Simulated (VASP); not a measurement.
NbRu: electric field gradients with LDA

The system is NbRu.

```
Nb Ru
1.0
     3.00726    0.00000    0.00000
     0.00000    3.00726    0.00000
     0.00000    0.00000    3.36255
Nb Ru
1 1
Direct
  0.00000 0.00000 0.00000
  0.50000 0.50000 0.50000
```

```
Program                : VASP 6.6.1
Task                   : electric field gradients
Functional             : LDA
Potentials or basis    : VASP PAW LDA potentials, release 64 (Nb_sv, Ru_pv)
Cutoff                 : 400 eV
k mesh                 : 14 × 14 × 12
Occupations            : fermi-dirac, width 0.15 eV
Spin                   : no spin polarisation
Dipole correction      : no
Further INCAR settings : ALGO = Normal; EDIFF = 1e-08; NBANDS = 20
```

The pressure is -0.4 GPa, the band gap on the k mesh is zero (an odd number of electrons rules out a gap without spin polarisation) and the largest electric field gradient by atom is Nb +0.7; Ru +45.0 V/Å².

Levels at points of the mesh, in eV from the Fermi level:
| k point | band 9 | band 10 | band 11 | band 12 | band 13 | band 14 | band 15 | band 16 | band 17 | band 18 |
| --- | --- | --- | --- | --- | --- | --- | --- | --- | --- | --- |
| (0.00, 0.00, 0.00) | -5.93 | -5.69 | -2.36 | -2.36 | -1.40 | 0.31 | 1.71 | 3.85 | 4.06 | 4.06 |
| (0.50, 0.00, 0.00) | -3.69 | -3.57 | -2.48 | -2.15 | -1.85 | -1.11 | -0.87 | 0.23 | 1.97 | 2.11 |
| (0.50, 0.50, 0.00) | -5.67 | -4.63 | -4.63 | 0.49 | 1.26 | 2.14 | 2.14 | 2.81 | 4.37 | 4.43 |
| (0.00, 0.00, 0.50) | -4.30 | -3.96 | -2.63 | -1.66 | -1.66 | -0.67 | 0.27 | 0.58 | 0.58 | 2.55 |
| (0.50, 0.00, 0.50) | -5.51 | -3.45 | -3.44 | -0.83 | 0.72 | 0.85 | 1.21 | 1.39 | 3.68 | 4.04 |
| (0.50, 0.50, 0.50) | -3.25 | -3.15 | -3.15 | -2.55 | -2.55 | -0.25 | 0.53 | 3.24 | 4.44 | 7.91 |

Electric field gradients, principal values (V/Å²):
| atom | least | middle | greatest (by size) |
| --- | --- | --- | --- |
| 1 Nb | -0.329 | -0.329 | 0.658 |
| 2 Ru | -22.525 | -22.525 | 45.050 |

Wall time 86 s on 1 thread of Intel(R) Xeon(R) Processor (Emerald Rapids), on a shared host, peak memory 0.2 GiB.

Caveat: without QUAD_EFG the Cq values of the log hold for a quadrupole moment of 1 mb, not for the nuclei.
